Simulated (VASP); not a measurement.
Wanted: the native input for a VASP 6.6.1 run.

* Task: single point
* Functional: r2SCAN
* Potentials or basis: VASP PAW PBE potentials, release 64 (B, P)
* Cutoff: 520 eV
* k mesh: 12 × 12 × 10
* Occupations: gaussian, width 0.05 eV
* Spin: no spin polarisation
* Dipole correction: no
* Further INCAR settings: ALGO = Normal; EDIFF = 1e-06; NBANDS = 16; ISYM = 0

BP:

```xyz
4
Lattice="0.0000 -2.2683 -2.2683 -2.2683 0.0000 -2.2683 2.2683 2.2683 -4.5365" Properties=species:S:1:pos:R:3 pbc="T T T"
B     0.0000    0.0000    0.0000
B     0.0000    0.0000   -4.5365
P     1.1341    1.1341   -5.6707
P    -1.1341   -1.1341   -5.6707
```

The input as run:

POSCAR

```
BP
1.0
    0.0000000000     -2.2682668141     -2.2682668141
   -2.2682668141      0.0000000000     -2.2682668141
    2.2682668141      2.2682668141     -4.5365336282
B P
2 2
Direct
    0.0000000000      0.0000000000      0.0000000000
    0.5000000000      0.5000000000      0.5000000000
    0.3750000000      0.3750000000      0.8750000000
    0.8750000000      0.8750000000      0.3750000000
```

INCAR.step1

```
SYSTEM = BP
PREC = Accurate
ENCUT = 520
ISMEAR = 0
SIGMA = 0.05
LREAL = .FALSE.
LASPH = .TRUE.
NELM = 60
NBANDS = 16
ISYM = 0
GGA = PE
ALGO = Normal
EDIFF = 1E-4
LWAVE = .TRUE.
LCHARG = .FALSE.
```

INCAR.step2

```
SYSTEM = BP
PREC = Accurate
ENCUT = 520
EDIFF = 1E-6
ISMEAR = 0
SIGMA = 0.05
LREAL = .FALSE.
LASPH = .TRUE.
NELM = 60
ALGO = Normal
ISIF = 2
LWAVE = .FALSE.
LCHARG = .TRUE.
METAGGA = R2SCAN
LMIXTAU = .TRUE.
LELF = .TRUE.
LVHAR = .TRUE.
NBANDS = 16
ISYM = 0
ISTART = 1
```

KPOINTS

```
Automatic mesh
0
G
  12 12 10
  0 0 0
```

Potentials or basis: VASP PAW PBE potentials, release 64 (B, P).

Run with:

```bash
$ cat potpaw_PBE.64/B/POTCAR potpaw_PBE.64/P/POTCAR > POTCAR
$ cp INCAR.step1 INCAR
$ mpirun -np 1 vasp_std > vasp.out
$ cp INCAR.step2 INCAR
$ mpirun -np 1 vasp_std > vasp.out
```

It gave:

```
Pressure               : -0.5 GPa
Band gap on the k mesh : 1.45 eV
```

Caveat: the PAW data sets were made with another functional, which shifts forces and pressure a little.

It took 31 min on 1 thread of Intel Xeon 8259CL, with other jobs on the host, peak memory 0.53 GiB.
